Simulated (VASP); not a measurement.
A run of VASP 6.6.1 is set up as follows.

The input INCAR:

```
SYSTEM = BaMg2InSb2
ALGO     = Normal         ! electronic algorithm
EDIFF    = 1E-6           ! SCF threshold, eV
ENCUT    = 520            ! plane-wave cutoff, eV
GGA      = PE             ! functional
GGA_COMPAT= .FALSE.      
ISIF     = 2              ! what is computed and relaxed
ISMEAR   = 0              ! smearing method
LASPH    = .TRUE.         ! aspherical terms in the spheres
LCHARG   = .FALSE.        ! write CHGCAR
LREAL    = .FALSE.        ! projectors in reciprocal space
LWAVE    = .FALSE.        ! write WAVECAR
NBANDS   = 28             ! bands
NELM     = 120            ! most SCF steps
PREC     = Accurate       ! precision mode
SIGMA    = 0.1            ! smearing width, eV
```

Contents of KPOINTS:

```
k-points
0
G
  3 3 2
  0 0 0
```

Contents of POSCAR:

```
BaMg2InSb2
1.0
    2.4688160000      4.5136870000      0.0072960000
   -2.5472150000      4.5589510000     -0.0838150000
    0.1547180000     -0.0750190000      8.4313340000
Mg Sb Ba In
2 2 1 1
Direct
    0.3425283505      0.3132369718      0.6281844451
    0.6331404488      0.6749258998      0.3641599920
    0.3390582698      0.3124033638      0.2786298489
    0.6631541020      0.6644039811      0.7249662565
    1.0002723264      0.9847716842      0.9967481601
    0.0321506298      0.8707217466      0.4504679772
```

Potentials or basis: VASP PAW PBE potentials, release 64 (Mg, Sb, Ba_sv, In_d).

Command:

```console
$ cat potpaw_PBE.64/Mg/POTCAR potpaw_PBE.64/Sb/POTCAR potpaw_PBE.64/Ba_sv/POTCAR potpaw_PBE.64/In_d/POTCAR > POTCAR
$ mpirun -np 1 vasp_std > vasp.out
```

Problem. What does it give for the largest force?

Solution. 2.056 eV/Å.

Problem. What does it give for the pressure?

Solution. 0.3 GPa.

Problem. Predict the band gap on the k mesh.

Solution. Zero (an odd number of electrons rules out a gap without spin polarisation).

Stress tensor (GPa, compression positive):
```
 1.67  0.43 -0.75
 0.43  0.85  0.18
-0.75  0.18 -1.49
```

Caveat: the k points lie up to 0.47 Å⁻¹ apart, too coarse for converged energies and pressures of a metal; spin-orbit coupling is left out, which moves the levels of the heavy elements; forces of over 1 eV/Å act on the atoms, so gaps and moduli don't describe the material at rest.

Cost: the PBE single point behind this (6 atoms in its input) took 75 s of wall time on one MPI rank of Intel Xeon 8481C. The host was shared with other jobs, which can slow a run.
